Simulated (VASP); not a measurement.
Write the native input for VASP 6.6.1 that does the following.

```yaml
Task: single point
Functional: PBE
Potentials_or_basis: VASP PAW PBE potentials, release 64 (Sn_d, O)
Cutoff: 520 eV
k_mesh: 6 × 6 × 8
Occupations: gaussian, width 0.05 eV
Spin: no spin polarisation
Dipole_correction: no
Further_INCAR_settings: ALGO = Normal; EDIFF = 1e-06; NBANDS = 35
```

The structure of SnO2 lies in POSCAR:

```
SnO2
1.0
    4.9075720859      0.0000000000      0.0000000000
    0.0000000000      4.9075859756      0.0000000000
    0.0000000000      0.0000000000      3.1334847768
Sn O
2 4
Direct
    0.5000000000      0.5000000000      0.5000000000
    0.0000000000      0.0000000000      0.0000000000
    0.2772793161      0.2773372085      0.0000000000
    0.7772793161      0.2226627915      0.5000000000
    0.2227206839      0.7773372085      0.5000000000
    0.7227206839      0.7226627915      0.0000000000
```

This cell differs from its parent crystal: atoms shifted along a free coordinate, c/a of the conventional cell at fixed volume 0.6385.

The input as run:

INCAR

```
SYSTEM = SnO2
PREC = Accurate
ENCUT = 520
EDIFF = 1E-6
ISMEAR = 0
SIGMA = 0.05
LREAL = .FALSE.
LASPH = .TRUE.
NELM = 80
ALGO = Normal
ISIF = 2
LWAVE = .FALSE.
LCHARG = .FALSE.
GGA = PE
NBANDS = 35
```

KPOINTS

```
Automatic mesh
0
G
  6 6 8
  0 0 0
```

Potentials or basis: VASP PAW PBE potentials, release 64 (Sn_d, O).

Command:

```sh
$ cat potpaw_PBE.64/Sn_d/POTCAR potpaw_PBE.64/O/POTCAR > POTCAR
$ mpirun -np 1 vasp_std > vasp.out
```

It gave:

```yaml
Pressure: 3.8 GPa
Largest_force: 3.392 eV/Å
Band_gap_on_the_k_mesh: 0.12 eV (least direct gap 0.14 eV)
```

Caveat: the cell stands under pressure; semilocal functionals underestimate gaps, and a narrow one can read as zero; spin-orbit coupling is left out, which moves the levels of the heavy elements; forces of over 1 eV/Å act on the atoms, so gaps and moduli don't describe the material at rest.

Run time: 66 s on 1 thread of Intel(R) Xeon(R) 6975P-C (Granite Rapids) (shared host), peak memory 0.28 GiB.
